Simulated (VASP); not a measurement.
HfB2: single point with PBE

Crystal: HfB2.

```
Hf B
1.0
     3.14333    0.00000    0.00000
    -1.57167    2.72220    0.00000
     0.00000    0.00000    3.47265
Hf B
1 2
Direct
  0.00000 0.00000 0.00000
  0.33333 0.66667 0.50000
  0.66667 0.33333 0.50000
```

```
Program             : VASP 6.6.1
Task                : single point
Functional          : PBE
Potentials or basis : VASP PAW PBE potentials, release 64 (Hf_pv, B)
Cutoff              : 500 eV
k mesh              : 8 × 8 × 8
Occupations         : gaussian, width 0.05 eV
Spin                : collinear spin
Starting moments    : [3.0, 3.0, 2.0] μB
```

```yaml
Pressure: 0.9 GPa
Band_gap_on_the_k_mesh: zero (filled and empty bands overlap)
Net_moment: 0.00 μB per cell
Valence_electrons_inside_the_program's_atomic_spheres: Hf 8.72; B 1.94
```

Stress tensor (GPa, compression positive):
```
0.80 0.00 0.00
0.00 0.80 0.00
0.00 0.00 1.09
```

Levels at points of the mesh, in eV from the Fermi level:
Spin up:
```tsv
k point	band 6	band 7	band 8	band 9	band 10	band 11
(0.00, 0.00, 0.00)	-2.91	-2.91	-2.74	4.04	4.04	4.71
(0.50, 0.00, 0.00)	-4.09	-3.43	-2.85	2.13	2.75	5.60
(0.00, 0.00, 0.50)	-1.20	-1.20	0.30	0.30	1.02	1.02
(0.50, 0.00, 0.50)	-4.97	-4.69	-2.66	4.00	4.22	6.26
```
Spin down:
```csv
k point,band 5,band 6,band 7,band 8,band 9,band 10,band 11,band 12
"(0.00, 0.00, 0.00)",-2.97,-2.91,-2.91,-2.74,4.04,4.04,4.71,4.71
"(0.50, 0.00, 0.00)",-9.05,-4.09,-3.43,-2.85,2.13,2.75,5.60,5.72
"(0.00, 0.00, 0.50)",-8.35,-1.20,-1.20,0.30,0.30,1.02,1.02,2.31
"(0.50, 0.00, 0.50)",-7.49,-4.97,-4.69,-2.66,4.00,4.22,6.26,7.26
```

It took 50 s on 1 thread of Intel(R) Xeon(R) Processor (Emerald Rapids), on a shared host, peak memory 0.18 GiB.

Caveat: spin-orbit coupling is left out, which moves the levels of the heavy elements.
